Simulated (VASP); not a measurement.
# BP (Fm-3m) in VASP: a series of runs

BP is run at these levels: PBE; tasks: single point.

Program: VASP 6.6.1. These are calculated values, not measurements. Logs are shortened: lines on timing, memory, paths and dates and some standing lists are left out, and cuts for length are marked.

### Step 1. The cell of the first run

Symmetry: Fm-3m, No. 225, cubic system. The conventional cell has a = 4.311 Å, b = 4.311 Å, c = 4.311 Å, α = 90.00°, β = 90.00°, γ = 90.00°. Within 2.9 Å of B (site symmetry m-3m) lie 6 P at 2.16 Å. P (site symmetry m-3m) has 6 B at 2.16 Å within 2.9 Å.

### Step 2. Single point, PBE

INCAR reads:

```
SYSTEM = BP
PREC = Accurate ; ENCUT = 500
EDIFF = 1E-6 ; ISMEAR = -1
SIGMA = 0.02 ; LREAL = .False.
LASPH = .True. ; NELM = 120
ALGO = Normal ; ISIF = 2
LWAVE = .False. ; LCHARG = .True.
GGA = PE ; LELF = .True.
LVHAR = .True. ; NBANDS = 11
GGA_COMPAT = .False.
```

KPOINTS reads:

```
regular mesh
0
Gamma
  5 5 5
  0 0 0
```

POSCAR reads:

```
BP
1.0
    0.0000000000      2.1554244777      2.1554244777
    2.1554244777      0.0000000000      2.1554244777
    2.1554244777      2.1554244777      0.0000000000
B P
1 1
Direct
    0.0000000000      0.0000000000      0.0000000000
    0.5000000000      0.5000000000      0.5000000000
```

Potentials or basis: VASP PAW PBE potentials, release 64 (B, P).

On the command line:

```console
$ cat potpaw_PBE.64/B/POTCAR potpaw_PBE.64/P/POTCAR > POTCAR
$ mpirun -np 1 vasp_std > vasp.out
```

OUTCAR:

```text
SYSTEM = BP
   PREC = Accurate
   ENCUT = 500
   EDIFF = 1E-6
   ISMEAR = -1
   LREAL = .False.
   LASPH = .True.
   NELM = 120
   ISIF = 2
   GGA = PE

 ion  position               nearest neighbor table
   1  0.000  0.000  0.000-   2 2.16   2 2.16   2 2.16   2 2.16   2 2.16   2 2.16
   2  0.500  0.500  0.500-   1 2.16   1 2.16   1 2.16   1 2.16   1 2.16   1 2.16

  LATTYP: Found a face centered cubic cell.
 ALAT       =     4.3108489554

  Lattice vectors:

 A1 = (   0.0000000000,   2.1554244777,   2.1554244777)
 A2 = (   2.1554244777,   0.0000000000,   2.1554244777)
 A3 = (   2.1554244777,   2.1554244777,   0.0000000000)

Analysis of symmetry for initial positions (statically):
=====================================================================
 Subroutine PRICEL returns:
 Original cell was already a primitive cell.

 Routine SETGRP: Setting up the symmetry group for a
 face centered cubic supercell.

 Subroutine GETGRP returns: Found 48 space group operations
 (whereof 48 operations were pure point group operations)
 out of a pool of 48 trial point group operations.

The static configuration has the point symmetry O_h .

Analysis of symmetry for dynamics (positions and initial velocities):
=====================================================================
 Subroutine PRICEL returns:
 Original cell was already a primitive cell.

 Routine SETGRP: Setting up the symmetry group for a
 face centered cubic supercell.

 Subroutine GETGRP returns: Found 48 space group operations
 (whereof 48 operations were pure point group operations)
 out of a pool of 48 trial point group operations.

The dynamic configuration has the point symmetry O_h .

 Subroutine INISYM returns: Found 48 space group operations
 (whereof 48 operations are pure point group operations),
 and found     1 'primitive' translations

----------------------------------------------------------------------------------------

                                     Primitive cell

  volume of cell :      20.0276

  direct lattice vectors                    reciprocal lattice vectors
     0.000000000  2.155424478  2.155424478    -0.231972869  0.231972869  0.231972869
     2.155424478  0.000000000  2.155424478     0.231972869 -0.231972869  0.231972869
     2.155424478  2.155424478  0.000000000     0.231972869  0.231972869 -0.231972869

  length of vectors
     3.048230529  3.048230529  3.048230529     0.401788795  0.401788795  0.401788795

  position of ions in fractional coordinates (direct lattice)
     0.000000000  0.000000000  0.000000000
     0.500000000  0.500000000  0.500000000

  ion indices of the primitive-cell ions
   primitive index   ion index
                 1           1
                 2           2

----------------------------------------------------------------------------------------

 KPOINTS: regular mesh

Automatic generation of k-mesh.
 Grid dimensions read from file:
 generate k-points for:    5    5    5

 Generating k-lattice:

  Cartesian coordinates                     Fractional coordinates (reciprocal lattice)
    -0.046394574  0.046394574  0.046394574     0.200000000  0.000000000  0.000000000
     0.046394574 -0.046394574  0.046394574     0.000000000  0.200000000  0.000000000
     0.046394574  0.046394574 -0.046394574     0.000000000  0.000000000  0.200000000

  Length of vectors
     0.080357759  0.080357759  0.080357759

  Shift w.r.t. Gamma in fractional coordinates (k-lattice)
     0.000000000  0.000000000  0.000000000

 Subroutine IBZKPT returns following result:
 ===========================================

 Found     10 irreducible k-points:

 Following reciprocal coordinates:
            Coordinates               Weight
  0.000000  0.000000  0.000000      1.000000
  0.200000  0.000000  0.000000      8.000000
  0.400000  0.000000  0.000000      8.000000
  0.200000  0.200000  0.000000      6.000000
  0.400000  0.200000  0.000000     24.000000
 -0.400000  0.200000  0.000000     24.000000
 -0.200000  0.200000  0.000000     12.000000
  0.400000  0.400000  0.000000      6.000000
 -0.400000  0.400000  0.000000     12.000000
 -0.400000  0.400000  0.200000     24.000000
   k-points           NKPTS =     10   k-points in BZ     NKDIM =     10   number of bands    NBANDS=     11
   number of dos      NEDOS =    301   number of ions     NIONS =      2
   total plane-waves  NPLWV =  13824
   dimension x,y,z NGX =    24 NGY =   24 NGZ =   24
   dimension x,y,z NGXF=    48 NGYF=   48 NGZF=   48
   ions per type =               1   1
   NGX,Y,Z   is equivalent  to a cutoff of  13.09, 13.09, 13.09 a.u.
   NGXF,Y,Z  is equivalent  to a cutoff of  26.18, 26.18, 26.18 a.u.
 SYSTEM =  BP
   PREC   = accura    normal or accurate (medium, high low for compatibility)
   ISTART =      0    job   : 0-new  1-cont  2-samecut
   ICHARG =      2    charge: 1-file 2-atom 10-const
   ISPIN  =      1    spin polarized calculation?
   LNONCOLLINEAR =      F non collinear calculations
   LSORBIT =      F    spin-orbit coupling
   LASPH  =      T    aspherical Exc in radial PAW
   ENCUT  =  500.0 eV  36.75 Ry    6.06 a.u.   5.56  5.56  5.56*2*pi/ulx,y,z
   NELM   =    120;   NELMIN=  2; NELMDL= -5     # of ELM steps
   EDIFF  = 0.1E-05   stopping-criterion for ELM
   LREAL  =      F    real-space projection
   EDIFFG = 0.1E-04   stopping-criterion for IOM
   NSW    =      0    number of steps for IOM
   IBRION =     -1    ionic relax: 0-MD 1-quasi-New 2-CG
   NFREE  =      0    steps in history (QN), initial steepest desc. (CG)
   ISIF   =      2    stress and relaxation
   ISYM   =      2    0-nonsym 1-usesym 2-fastsym
   POTIM  = 0.5000    time-step for ionic-motion
   TEBEG  =    0.0;   TEEND  =   0.0 temperature during run
   PSTRESS=    0.0 pullay stress
   NELECT =       8.0000    total number of electrons
   NUPDOWN=      -1.0000    fix difference up-down
   EMIN   =  10.00;   EMAX   =-10.00  energy-range for DOS
   EFERMI =   0.00;   METHOD = LEGACY
   ISMEAR =    -1;   SIGMA  =   0.02  broadening in eV -4-tet -1-fermi 0-gaus
   EFERMI_NEDOS =   21; number of points for ismear=-14 and -15
   IALGO  =     38    algorithm
   IMIX   =      4    mixing-type and parameters
     AMIX     =   0.40;   BMIX     =  1.00
     AMIX_MAG =   1.60;   BMIX_MAG =  1.00
  volume/ion in A,a.u.               =      10.01        67.58
  Fermi-wavevector in a.u.,A,eV,Ry     =   1.205671  2.278387 19.777996  1.453642
  Thomas-Fermi vector in A             =   2.341360
   LORBIT       =      0    0 simple, 1 ext, 2 COOP (PROOUT), +10 PAW based schemes
   GGA     = PE    functional components
   LHFCALC =     F    Hartree Fock is set to
   AEXX    =    0.0000 exact exchange contribution
   IVDW    =     0    specifies the selected vdW correction
   LEPSILON=     F    determine dielectric tensor
   LRPA    =     F    only Hartree local field effects (RPA)
 non-spin polarized calculation
  energy-cutoff  :      500.00
  volume of cell :       20.03
 maximum number of plane-waves:       531
 NGX is ok and might be reduce to    24

 number of electron       8.0000000 magnetization

 Free energy of the ion-electron system (eV)
  ---------------------------------------------------
  ext. energy  EPLUGINS =         0.00000000
  ---------------------------------------------------
  free energy    TOTEN  =       -10.71422615 eV

  energy without entropy =      -10.70669245  energy(sigma->0) =      -10.71045930

 E-fermi :   9.6707     XC(G=0): -11.9653

 val. band max:        9.6524365168   @ k =   0.2000   0.0000   0.0000
 cond. band min:       9.8102934032   @ k =   0.0000   0.0000   0.0000
 fundamental gap:      0.1578568865
 Fermi energy:         9.6706734792

 k-point     1 :       0.0000    0.0000    0.0000
  band No.  band energies     occupation
      1      -7.1833      2.00000
      2       9.8103      0.00186
      3       9.8103      0.00186
      4       9.8103      0.00186
      5      16.4222      0.00000
      6      17.7104      0.00000
      7      17.7104      0.00000
      8      17.7104      0.00000
      9      18.4674      0.00000
     10      18.4674      0.00000
     11      18.4674      0.00000

 k-point     2 :       0.2000    0.0000    0.0000
  band No.  band energies     occupation
      1      -6.3309      2.00000
      2       5.9302      2.00000
      3       9.6524      1.42676
      4       9.6524      1.42676
      5      14.9635      0.00000
      6      14.9635      0.00000
      7      15.9816      0.00000
      8      17.8314      0.00000
      9      19.5856      0.00000
     10      19.5856      0.00000
     11      19.9432      0.00000

 k-point     3 :       0.4000    0.0000    0.0000
  band No.  band energies     occupation
      1      -3.8745      2.00000
      2       0.6868      2.00000
      3      10.0027      0.00000
      4      10.0027      0.00000
      5      11.7834      0.00000
      6      11.7834      0.00000
      7      15.0490      0.00000
      8      17.0422      0.00000
      9      23.8791      0.00000
     10      24.0299      0.00000
     11      24.0299      0.00000

 k-point     4 :       0.2000    0.2000    0.0000
  band No.  band energies     occupation
      1      -6.0439      2.00000
      2       7.7389      2.00000
      3       7.7389      2.00000
      4       8.4006      2.00000
      5      10.8042      0.00000
      6      14.9589      0.00000
      7      19.2127      0.00000
      8      19.3487      0.00000
      9      19.3487      0.00000
     10      21.9799      0.00000
     11      21.9799      0.00000
[... 43 lines left out ...]
 k-point     8 :       0.4000    0.4000    0.0000
  band No.  band energies     occupation
      1      -2.6904      2.00000
      2       3.1146      2.00000
      3       5.7881      2.00000
      4       5.7881      2.00000
      5       7.2032      2.00000
      6      12.6761      0.00000
      7      21.3887      0.00000
      8      21.3887      0.00000
      9      23.6459      0.00000
     10      25.0889      0.00000
     11      28.6194      0.00000

 k-point     9 :      -0.4000    0.4000    0.0000
  band No.  band energies     occupation
      1      -0.5250      2.00000
      2       1.2823      2.00000
      3       2.2490      2.00000
      4       6.1095      2.00000
      5       9.0125      2.00000
      6      15.3821      0.00000
      7      18.5641      0.00000
      8      21.2209      0.00000
      9      23.7809      0.00000
     10      25.7335      0.00000
     11      26.7787      0.00000

 k-point    10 :      -0.4000    0.4000    0.2000
  band No.  band energies     occupation
      1      -1.7121      2.00000
      2       2.2428      2.00000
      3       3.3888      2.00000
      4       4.4244      2.00000
      5      12.2355      0.00000
      6      15.0088      0.00000
      7      17.4238      0.00000
      8      22.1310      0.00000
      9      22.1750      0.00000
     10      22.5709      0.00000
     11      27.6729      0.00000

------------------------ aborting loop because EDIFF is reached ----------------------------------------

  FORCE on cell =-STRESS in cart. coord.  units (eV):
  Direction    XX          YY          ZZ          XY          YZ          ZX
  --------------------------------------------------------------------------------------
  -------------------------------------------------------------------------------------
  Total        0.5764649      0.5764649      0.5764649     -0.0000000     -0.0000000     -0.0000000
  in kB       46.1163621     46.1163621     46.1163621     -0.0000000     -0.0000000     -0.0000000
  external PRESSURE =      46.1163621 kB  Pullay stress =       0.0000000 kB

 VOLUME and BASIS-vectors are now :
 -----------------------------------------------------------------------------
  energy-cutoff  :      500.00
  volume of cell :       20.03
      direct lattice vectors                 reciprocal lattice vectors
     0.000000000  2.155424478  2.155424478    -0.231972869  0.231972869  0.231972869
     2.155424478  0.000000000  2.155424478     0.231972869 -0.231972869  0.231972869
     2.155424478  2.155424478  0.000000000     0.231972869  0.231972869 -0.231972869

 POSITION                                       TOTAL-FORCE (eV/Angst)
 -----------------------------------------------------------------------------------
      0.00000      0.00000      0.00000         0.000000     -0.000000     -0.000000
      2.15542      2.15542      2.15542        -0.000000      0.000000      0.000000
 -----------------------------------------------------------------------------------
    total drift:                                0.000000     -0.000000     -0.000000

  FREE ENERGIE OF THE ION-ELECTRON SYSTEM (eV)
  ---------------------------------------------------
  free  energy   TOTEN  =       -10.7142261497 eV

  energy  without entropy=      -10.7066924524  energy(sigma->0) =      -10.71045930
```

Wall time 6.3 s (1 thread of Intel Xeon 8259CL, shared host); peak memory 0.13 GiB.

What came out:

```
Free energy            : -10.7142 eV
Pressure               : 4.6 GPa
Band gap on the k mesh : zero (bands 4 and 5 overlap by 3.50 eV)
```

Caveat: the k points lie up to 0.50 Å⁻¹ apart, too coarse for converged energies and pressures of a metal; the structure was generated, so it needn't be the stable form of BP.

(Continued in part 2 of 2.)

The gap in the log of VASP goes by the Fermi energy; the results here count the filled bands.